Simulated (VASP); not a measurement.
# CrTeSe: single point with r2SCAN

The system is CrTeSe, a slab with vacuum.

```xyz
3
Lattice="3.3672 0.0000 0.0000 -1.6836 2.9161 0.0000 0.0000 0.0000 30.2706" Properties=species:S:1:pos:R:3 pbc="T T T"
Cr    0.0000    0.0000    9.1144
Se    0.0000    1.9441   10.5599
Te    1.6836    0.9720    7.3257
```

```json
{"Program": "VASP 6.6.1", "Task": "single point", "Functional": "r2SCAN", "Potentials or basis": "VASP PAW PBE potentials, release 64 (Cr_pv, Se, Te)", "Cutoff": "520 eV", "k mesh": "12 × 12 × 1", "Occupations": "fermi-dirac, width 0.02 eV", "Spin": "no spin polarisation"}
```

```yaml
Largest_force: 0.010 eV/Å
Band_gap_on_the_k_mesh: 0.07 eV (least direct gap 0.11 eV)
```

Forces on the atoms (eV/Å):
```
Cr   0.000  0.000  0.009
Se   0.000  0.000 -0.010
Te   0.000  0.000  0.001
```

Levels at points of the mesh, in eV from the valence-band top:
| k point | band 8 | band 9 | band 10 | band 11 | band 12 | band 13 | band 14 | band 15 | band 16 | band 17 |
| --- | --- | --- | --- | --- | --- | --- | --- | --- | --- | --- |
| (0.00, 0.00, 0.00) | -2.62 | -2.62 | -0.79 | -0.79 | -0.38 | 1.39 | 1.39 | 3.05 | 3.51 | 3.97 |
| (0.50, 0.00, 0.00) | -3.49 | -2.93 | -2.81 | -1.15 | -1.04 | 0.10 | 0.48 | 2.24 | 2.58 | 3.06 |

Wall time 26 min on 1 thread of Intel Xeon 8259CL, with other jobs on the host, peak memory 0.58 GiB.

Caveat: semilocal functionals underestimate gaps, and a narrow one can read as zero; the PAW data sets were made with another functional, which shifts forces and pressure a little; spin-orbit coupling is left out, which moves the levels of the heavy elements. Spin polarisation is off, so any magnetic state and its effect on volume and gap are missing.
